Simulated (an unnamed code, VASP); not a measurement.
**Two plane-wave programs on In3Se**

```
In Se
1.0
     4.80376    0.00000    0.00000
     0.00000    4.80376    0.00000
     0.00000    0.00000    4.80376
In Se
3 1
Direct
  0.50000 0.50000 0.00000
  0.50000 0.00000 0.50000
  0.00000 0.50000 0.50000
  0.00000 0.00000 0.00000
```

Alike in both runs: functional PBE0; k mesh 3 × 3 × 3; occupations fermi-dirac, width 0.05 eV; no spin polarisation.

|  | VASP | unnamed code |
| --- | --- | --- |
| version | VASP 6.6.1 | unnamed code |
| potentials or method | VASP PAW PBE potentials, release 64 (In_d, Se) | unnamed-code PAW |
| plane-wave cutoff (eV) | 450 | 420 |
| valence electrons in the cell | 45 | 55 |
| task | single point | projected density of states |

VASP gave:

| Item | Value |
| --- | --- |
| gap on the k mesh at the Fermi level (eV) | none |
| pressure (GPa) | -1.0 |

**Question.** Which values does the unnamed code return?

**Answer.** gap on the k mesh at the Fermi level (eV): none; pressure (GPa): -0.8.

A gap of «none» marks a metal or a gap that the smearing closes. VASP's potentials hold 45 valence electrons a cell and the unnamed code's 55, so a difference there can come from the potentials and not from the codes.

The k mesh is coarse, so the values compare programs but aren't converged.

How long it took:

- unnamed code: 16 s of wall time on 2 threads of an Arm Neoverse V2, started by `dft run input.yaml --threads 2 --pin off --max-ram 5632MiB --backend cpu --events-out ev --progress --plain --runs-dir out`.

Each time is that of a single run on a host shared with other jobs, which can slow it. A time includes anything else that the run computed. The unnamed code was a development build.
